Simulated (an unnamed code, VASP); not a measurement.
Two plane-wave programs on B5As2

The input INCAR:

```
SYSTEM = B5As2
PREC = Accurate
ENCUT = 560
EDIFF = 1E-7
ISMEAR = 0
SIGMA = 0.2
LREAL = .False.
LASPH = .True.
NELM = 120
ALGO = Normal
ISIF = 3
LWAVE = .False.
LCHARG = .False.
GGA = PE
IBRION = 2
NSW = 36
EDIFFG = -0.08
GGA_COMPAT = .False.
NELMIN = 4
```

File KPOINTS:

```
Automatic mesh
0
Gamma
  4 4 4
  0 0 0
```

POSCAR

```
B5As2
1.0
    2.3179400700      1.3382633300      4.7638258900
   -2.3179400700      1.3382633300      4.7638258900
    0.0000000000     -2.6765266500      4.7638258900
B As
5 2
Direct
    0.7146845700      0.7146845700      0.7146845700
    0.2853154300      0.2853154300      0.2853154300
    0.0000000000      0.0000000000      0.5000000000
    0.5000000000      0.0000000000      0.0000000000
    0.0000000000      0.5000000000      0.0000000000
    0.3988769100      0.3988769100      0.3988769100
    0.6011230900      0.6011230900      0.6011230900
```

Input for the unnamed code:

```yaml
crystal:
  lattice:
    - [2.31794007, 1.33826333, 4.76382589]
    - [-2.31794007, 1.33826333, 4.76382589]
    - [0.0, -2.67652665, 4.76382589]
  atoms:
    - { symbol: B, position: [0.71468457, 0.71468457, 0.71468457] }
    - { symbol: B, position: [0.28531543, 0.28531543, 0.28531543] }
    - { symbol: B, position: [0.0, 0.0, 0.5] }
    - { symbol: B, position: [0.5, 0.0, 0.0] }
    - { symbol: B, position: [0.0, 0.5, 0.0] }
    - { symbol: As, position: [0.39887691, 0.39887691, 0.39887691] }
    - { symbol: As, position: [0.60112309, 0.60112309, 0.60112309] }
basis:
  ecutwfc: 420
kpoints:
  mp_grid: { grid: [4, 4, 4] }
hamiltonian:
  xc: pbe
scf:
  occupations: { method: gaussian, width: 0.2 }
  lower_state_search: "off"
output:
  forces: true
  stress: true
  eigenvalues: true
relax:
  adjacent_minimum: "off"
  f_tol: 0.08
  max_steps: 16
  cell: { stress_tol: 0.8 }
```

Alike in both runs: task relaxation of cell and atoms; functional PBE; k mesh 4 × 4 × 4; occupations gaussian, width 0.2 eV; no spin polarisation.

```csv
,VASP,unnamed code
version,VASP 6.6.1,unnamed code
potentials or method,"VASP PAW PBE potentials, release 64 (B, As_d)","scalar-relativistic, plane waves, PAW"
plane-wave cutoff (eV),560,420
valence electrons in the cell,45,45
```

VASP gave:

| Item | Value |
| --- | --- |
| gap on the k mesh at the Fermi level, each at its own relaxed structure (eV) | none |
| relaxed volume (Å³/atom) | 12.76 |
| relaxed length of the cell vector where the two differ most in proportion (Å) | 5.271 |

Task: Which values does the unnamed code return?

Result: gap on the k mesh at the Fermi level, each at its own relaxed structure (eV): none; relaxed volume (Å³/atom): 12.55; relaxed length of the cell vector where the two differ most in proportion (Å): 5.266.

A gap of «none» marks a metal or a gap that the smearing closes.

The k mesh is coarse, so the values compare programs but aren't converged.

Time and hardware:

- unnamed code: 19 s of wall time on 1 thread of an Arm Neoverse V2, started by `dft run input.yaml --threads 1 --pin off --max-ram 2560MiB --backend cpu --events-out ev --progress --plain --runs-dir out`.

Each run was timed once on a shared host, so it is rough. The unnamed code's time covers its whole relaxation, of 8 steps. The unnamed code was a development build. These times show the scale of the cost.
